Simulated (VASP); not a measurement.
# W (Im-3m) in VASP: notebook

Runs on W. Level: PBE. Tasks: single point.

Program: VASP 6.6.1. These are calculated values, not measurements. Logs are shortened: lines on timing, memory, paths and dates and some standing lists are left out, and cuts for length are marked.

### 1 The cell of the first run

The structure is cubic, space group Im-3m (No. 229). Conventional cell: a = 3.185 Å, b = 3.185 Å, c = 3.185 Å, α = 90.00°, β = 90.00°, γ = 90.00°. W (site symmetry m-3m) has 14 W at 2.76 to 3.19 Å within 3.6 Å.

### 2 Single point, PBE

INCAR reads:

```
PREC     = Accurate       # precision mode
ENCUT    = 500            # plane-wave cutoff, eV
EDIFF    = 1E-6           # SCF threshold, eV
ISMEAR   = 0              # smearing method
SIGMA    = 0.1            # smearing width, eV
LREAL    = F              # projectors in reciprocal space
LASPH    = T              # aspherical terms in the spheres
NELM     = 120            # most SCF steps
ALGO     = Normal         # electronic algorithm
ISIF     = 2              # what is computed and relaxed
LWAVE    = F              # write WAVECAR
LCHARG   = F              # write CHGCAR
GGA      = PE             # functional
NBANDS   = 13             # bands
GGA_COMPAT= F
```

KPOINTS reads:

```
Automatic mesh
0
Gamma
  8 8 8
```

POSCAR reads:

```
W
1.0
   -1.5926102190      1.5926102190      1.5926102190
    1.5926102190     -1.5926102190      1.5926102190
    1.5926102190      1.5926102190     -1.5926102190
W
1
Direct
    0.0000000000      0.0000000000      0.0000000000
```

Potentials or basis: VASP PAW PBE potentials, release 64 (W_sv).

Run with:

```
$ cat potpaw_PBE.64/W_sv/POTCAR > POTCAR
$ mpirun -np 1 vasp_std > vasp.out
```

OUTCAR:

```text
PREC = Accurate
   ENCUT = 500
   EDIFF = 1E-6
   ISMEAR = 0
   LREAL = F
   LASPH = T
   NELM = 120
   ISIF = 2
   GGA = PE

 ion  position               nearest neighbor table
   1  0.000  0.000  0.000-

  LATTYP: Found a body centered cubic cell.
 ALAT       =     3.1852204380

  Lattice vectors:

 A1 = (  -1.5926102190,   1.5926102190,   1.5926102190)
 A2 = (   1.5926102190,  -1.5926102190,   1.5926102190)
 A3 = (   1.5926102190,   1.5926102190,  -1.5926102190)

Analysis of symmetry for initial positions (statically):
=====================================================================
 Subroutine PRICEL returns:
 Original cell was already a primitive cell.

 Routine SETGRP: Setting up the symmetry group for a
 body centered cubic supercell.

 Subroutine GETGRP returns: Found 48 space group operations
 (whereof 48 operations were pure point group operations)
 out of a pool of 48 trial point group operations.

The static configuration has the point symmetry O_h .

Analysis of symmetry for dynamics (positions and initial velocities):
=====================================================================
 Subroutine PRICEL returns:
 Original cell was already a primitive cell.

 Routine SETGRP: Setting up the symmetry group for a
 body centered cubic supercell.

 Subroutine GETGRP returns: Found 48 space group operations
 (whereof 48 operations were pure point group operations)
 out of a pool of 48 trial point group operations.

The dynamic configuration has the point symmetry O_h .

 Subroutine INISYM returns: Found 48 space group operations
 (whereof 48 operations are pure point group operations),
 and found     1 'primitive' translations

----------------------------------------------------------------------------------------

                                     Primitive cell

  volume of cell :      16.1580

  direct lattice vectors                    reciprocal lattice vectors
    -1.592610219  1.592610219  1.592610219     0.000000000  0.313950014  0.313950014
     1.592610219 -1.592610219  1.592610219     0.313950014  0.000000000  0.313950014
     1.592610219  1.592610219 -1.592610219     0.313950014  0.313950014  0.000000000

  length of vectors
     2.758481816  2.758481816  2.758481816     0.443992367  0.443992367  0.443992367

  position of ions in fractional coordinates (direct lattice)
     0.000000000  0.000000000  0.000000000

  ion indices of the primitive-cell ions
   primitive index   ion index
                 1           1

----------------------------------------------------------------------------------------

 KPOINTS: Automatic mesh

Automatic generation of k-mesh.
 Grid dimensions read from file:
 generate k-points for:    8    8    8

 Generating k-lattice:

  Cartesian coordinates                     Fractional coordinates (reciprocal lattice)
     0.000000000  0.039243752  0.039243752     0.125000000  0.000000000  0.000000000
     0.039243752  0.000000000  0.039243752     0.000000000  0.125000000  0.000000000
     0.039243752  0.039243752  0.000000000     0.000000000  0.000000000  0.125000000

  Length of vectors
     0.055499046  0.055499046  0.055499046

  Shift w.r.t. Gamma in fractional coordinates (k-lattice)
     0.000000000  0.000000000  0.000000000

 Subroutine IBZKPT returns following result:
 ===========================================

 Found     29 irreducible k-points:

 Following reciprocal coordinates:
            Coordinates               Weight
  0.000000  0.000000  0.000000      1.000000
  0.125000  0.000000  0.000000     12.000000
  0.250000  0.000000  0.000000     12.000000
  0.375000  0.000000  0.000000     12.000000
  0.500000  0.000000  0.000000      6.000000
  0.125000  0.125000  0.000000     24.000000
[... 16 lines left out ...]
 -0.250000  0.250000  0.250000      6.000000
 -0.375000  0.375000  0.250000     24.000000
 [... further k-points ...]
   k-points           NKPTS =     29   k-points in BZ     NKDIM =     29   number of bands    NBANDS=     13
   number of dos      NEDOS =    301   number of ions     NIONS =      1
   total plane-waves  NPLWV =   8000
   dimension x,y,z NGX =    20 NGY =   20 NGZ =   20
   dimension x,y,z NGXF=    40 NGYF=   40 NGZF=   40
   ions per type =               1
   NGX,Y,Z   is equivalent  to a cutoff of  12.05, 12.05, 12.05 a.u.
   NGXF,Y,Z  is equivalent  to a cutoff of  24.11, 24.11, 24.11 a.u.
 SYSTEM =  unknown system
   PREC   = accura    normal or accurate (medium, high low for compatibility)
   ISTART =      0    job   : 0-new  1-cont  2-samecut
   ICHARG =      2    charge: 1-file 2-atom 10-const
   ISPIN  =      1    spin polarized calculation?
   LNONCOLLINEAR =      F non collinear calculations
   LSORBIT =      F    spin-orbit coupling
   LASPH  =      T    aspherical Exc in radial PAW
   ENCUT  =  500.0 eV  36.75 Ry    6.06 a.u.   5.03  5.03  5.03*2*pi/ulx,y,z
   NELM   =    120;   NELMIN=  2; NELMDL= -5     # of ELM steps
   EDIFF  = 0.1E-05   stopping-criterion for ELM
   LREAL  =      F    real-space projection
   EDIFFG = 0.1E-04   stopping-criterion for IOM
   NSW    =      0    number of steps for IOM
   IBRION =     -1    ionic relax: 0-MD 1-quasi-New 2-CG
   NFREE  =      0    steps in history (QN), initial steepest desc. (CG)
   ISIF   =      2    stress and relaxation
   ISYM   =      2    0-nonsym 1-usesym 2-fastsym
   POTIM  = 0.5000    time-step for ionic-motion
   TEBEG  =    0.0;   TEEND  =   0.0 temperature during run
   PSTRESS=    0.0 pullay stress
   NELECT =      14.0000    total number of electrons
   NUPDOWN=      -1.0000    fix difference up-down
   EMIN   =  10.00;   EMAX   =-10.00  energy-range for DOS
   EFERMI =   0.00;   METHOD = LEGACY
   ISMEAR =     0;   SIGMA  =   0.10  broadening in eV -4-tet -1-fermi 0-gaus
   EFERMI_NEDOS =   21; number of points for ismear=-14 and -15
   IALGO  =     38    algorithm
   IMIX   =      4    mixing-type and parameters
     AMIX     =   0.40;   BMIX     =  1.00
     AMIX_MAG =   1.60;   BMIX_MAG =  1.00
  volume/ion in A,a.u.               =      16.16       109.04
  Fermi-wavevector in a.u.,A,eV,Ry     =   1.560707  2.949308 33.141153  2.435806
  Thomas-Fermi vector in A             =   2.663879
   LORBIT       =      0    0 simple, 1 ext, 2 COOP (PROOUT), +10 PAW based schemes
   GGA     = PE    functional components
   LHFCALC =     F    Hartree Fock is set to
   AEXX    =    0.0000 exact exchange contribution
   IVDW    =     0    specifies the selected vdW correction
   LEPSILON=     F    determine dielectric tensor
   LRPA    =     F    only Hartree local field effects (RPA)
 non-spin polarized calculation
 Gauss-broadening in eV      SIGMA  =   0.10
  energy-cutoff  :      500.00
  volume of cell :       16.16
 maximum number of plane-waves:       427
   NGX =  9   NGY =  9   NGZ =  9

 number of electron      14.0000000 magnetization

 Free energy of the ion-electron system (eV)
  ---------------------------------------------------
  ext. energy  EPLUGINS =         0.00000000
  ---------------------------------------------------
  free energy    TOTEN  =       -12.95601264 eV

  energy without entropy =      -12.95601101  energy(sigma->0) =      -12.95601182

 E-fermi :  10.9615     XC(G=0): -13.5322

 val. band max:       10.6794014160   @ k =   0.1250   0.0000   0.0000
 cond. band min:      11.2468664172   @ k =  -0.2500   0.2500   0.1250
 fundamental gap:      0.5674650012
 Fermi energy:        10.9614792240

 k-point     1 :       0.0000    0.0000    0.0000
  band No.  band energies     occupation
      1     -63.0368      2.00000
      2     -26.6264      2.00000
      3     -26.6264      2.00000
      4     -26.6264      2.00000
      5       1.6378      2.00000
      6       9.9747      2.00000
      7       9.9747      2.00000
      8       9.9747      2.00000
      9      13.3863      0.00000
     10      13.3863      0.00000
     11      25.6410      0.00000
     12      25.6410      0.00000
     13      25.6410      0.00000

 k-point     2 :       0.1250    0.0000    0.0000
  band No.  band energies     occupation
      1     -63.0190      2.00000
      2     -26.8156      2.00000
      3     -26.6860      2.00000
      4     -26.6272      2.00000
      5       2.3520      2.00000
      6       9.5590      2.00000
      7       9.8313      2.00000
      8      10.6794      1.99993
      9      12.8623      0.00000
     10      13.4025      0.00000
     11      26.1632      0.00000
     12      26.8657      0.00000
     13      27.1707      0.00000

 k-point     3 :       0.2500    0.0000    0.0000
  band No.  band energies     occupation
      1     -62.9756      2.00000
      2     -27.2539      2.00000
      3     -26.8273      2.00000
      4     -26.6294      2.00000
      5       4.0173      2.00000
      6       8.6947      2.00000
      7       9.3547      2.00000
      8      12.6681      0.00000
      9      12.7734      0.00000
     10      13.5711      0.00000
     11      25.8201      0.00000
     12      27.4461      0.00000
     13      30.1050      0.00000

 k-point     4 :       0.3750    0.0000    0.0000
  band No.  band energies     occupation
      1     -62.9319      2.00000
      2     -27.6691      2.00000
      3     -26.9652      2.00000
      4     -26.6316      2.00000
      5       4.9939      2.00000
      6       7.9668      2.00000
      7      10.2441      2.00000
      8      13.2842      0.00000
      9      13.9647      0.00000
     10      15.4321      0.00000
     11      23.6534      0.00000
     12      23.8988      0.00000
     13      30.3338      0.00000

 k-point     5 :       0.5000    0.0000    0.0000
  band No.  band energies     occupation
      1     -62.9138      2.00000
      2     -27.8351      2.00000
      3     -27.0214      2.00000
      4     -26.6326      2.00000
      5       5.0170      2.00000
      6       7.6944      2.00000
      7      11.7811      0.00000
      8      13.2694      0.00000
      9      14.2248      0.00000
     10      17.1534      0.00000
     11      21.9458      0.00000
     12      22.6039      0.00000
     13      27.7397      0.00000
[... 257 lines left out ...]
 k-point    22 :       0.2500    0.2500    0.2500
  band No.  band energies     occupation
      1     -62.9056      2.00000
      2     -27.2361      2.00000
      3     -27.2361      2.00000
      4     -27.2361      2.00000
      5       8.2500      2.00000
      6       8.2500      2.00000
      7       8.2500      2.00000
      8      14.3842      0.00000
      9      14.3842      0.00000
     10      17.6060      0.00000
     11      23.2010      0.00000
     12      23.2010      0.00000
     13      23.2010      0.00000

 k-point    23 :      -0.2500    0.2500    0.2500
  band No.  band energies     occupation
      1     -62.9218      2.00000
      2     -27.2755      2.00000
      3     -27.0441      2.00000
      4     -27.0441      2.00000
      5       5.9963      2.00000
      6       8.4477      2.00000
      7      10.6501      1.99999
      8      10.6501      1.99999
      9      12.5052      0.00000
     10      14.5669      0.00000
     11      25.5203      0.00000
     12      30.3159      0.00000
     13      30.3159      0.00000

 k-point    24 :      -0.3750    0.3750    0.2500
  band No.  band energies     occupation
      1     -62.8837      2.00000
      2     -27.5299      2.00000
      3     -27.1925      2.00000
      4     -27.0790      2.00000
      5       6.7039      2.00000
      6       7.4401      2.00000
      7      10.6568      1.99998
      8      11.4341      0.00000
      9      14.8091      0.00000
     10      15.4368      0.00000
     11      24.5981      0.00000
     12      27.0622      0.00000
     13      28.2446      0.00000

 [... further k-points ...]

------------------------ aborting loop because EDIFF is reached ----------------------------------------

  FORCE on cell =-STRESS in cart. coord.  units (eV):
  Direction    XX          YY          ZZ          XY          YZ          ZX
  --------------------------------------------------------------------------------------
  -------------------------------------------------------------------------------------
  Total        0.0362147      0.0362147      0.0362147      0.0000000      0.0000000     -0.0000000
  in kB        3.5909275      3.5909275      3.5909275      0.0000000      0.0000000     -0.0000000
  external PRESSURE =       3.5909275 kB  Pullay stress =       0.0000000 kB

 VOLUME and BASIS-vectors are now :
 -----------------------------------------------------------------------------
  energy-cutoff  :      500.00
  volume of cell :       16.16
      direct lattice vectors                 reciprocal lattice vectors
    -1.592610219  1.592610219  1.592610219     0.000000000  0.313950014  0.313950014
     1.592610219 -1.592610219  1.592610219     0.313950014  0.000000000  0.313950014
     1.592610219  1.592610219 -1.592610219     0.313950014  0.313950014  0.000000000

 POSITION                                       TOTAL-FORCE (eV/Angst)
 -----------------------------------------------------------------------------------
      0.00000      0.00000      0.00000        -0.000000      0.000000      0.000000
 -----------------------------------------------------------------------------------
    total drift:                                0.000000     -0.000000      0.000000

  FREE ENERGIE OF THE ION-ELECTRON SYSTEM (eV)
  ---------------------------------------------------
  free  energy   TOTEN  =       -12.9560126374 eV

  energy  without entropy=      -12.9560110086  energy(sigma->0) =      -12.95601182
```

It took 5.8 s on 1 thread of Intel Xeon 8481C, shared host; peak memory 0.12 GiB.

What came out:

```yaml
Free_energy: -12.9560 eV
Pressure: 0.4 GPa
Band_gap_on_the_k_mesh: zero (bands 7 and 8 overlap by 6.23 eV)
```

Caveat: spin-orbit coupling is left out, which moves the levels of the heavy elements.

### 3 Single point, PBE

INCAR reads:

```
SYSTEM = W
ALGO = Normal
EDIFF = 1E-6
ENCUT = 500
GGA = PE
GGA_COMPAT = .FALSE.
ISIF = 2
ISMEAR = 0
LASPH = .TRUE.
LCHARG = .FALSE.
LREAL = .FALSE.
LWAVE = .FALSE.
NBANDS = 13
NELM = 120
PREC = Accurate
SIGMA = 0.1
```

KPOINTS reads:

```
k-points
0
G
  18 18 18
  0 0 0
```

POSCAR reads:

```
W
1.0
   -1.5918580596      1.5918580596      1.5918580596
    1.5918580596     -1.5918580596      1.5918580596
    1.5918580596      1.5918580596     -1.5918580596
W
1
Direct
    0.0000000000      0.0000000000      0.0000000000
```

Potentials or basis: VASP PAW PBE potentials, release 64 (W_sv).

Run with:

```
$ cat potpaw_PBE.64/W_sv/POTCAR > POTCAR
$ mpirun -np 1 vasp_std > vasp.out
```

Run time: 39 s. Hardware: 1 thread of Intel Xeon 8481C, shared host; peak memory 0.15 GiB.

The run converged. Its results:

```
Free energy            : -12.9511 eV
Pressure               : 0.4 GPa
Band gap on the k mesh : zero (bands 7 and 8 overlap by 6.24 eV)
```

Levels at points of the mesh, in eV from the Fermi level:
| k point | band 5 | band 6 | band 7 | band 8 | band 9 | band 10 |
| --- | --- | --- | --- | --- | --- | --- |
| (0.00, 0.00, 0.00) | -9.54 | -1.20 | -1.20 | -1.20 | 2.22 | 2.22 |
| (0.50, 0.00, 0.00) | -6.16 | -3.48 | 0.62 | 2.11 | 3.06 | 6.00 |
| (0.50, 0.50, 0.50) | -5.69 | -5.69 | 5.04 | 5.04 | 5.04 | 8.11 |

Caveat: spin-orbit coupling is left out, which moves the levels of the heavy elements.

The gap in the log of VASP goes by the Fermi energy; the results here count the filled bands.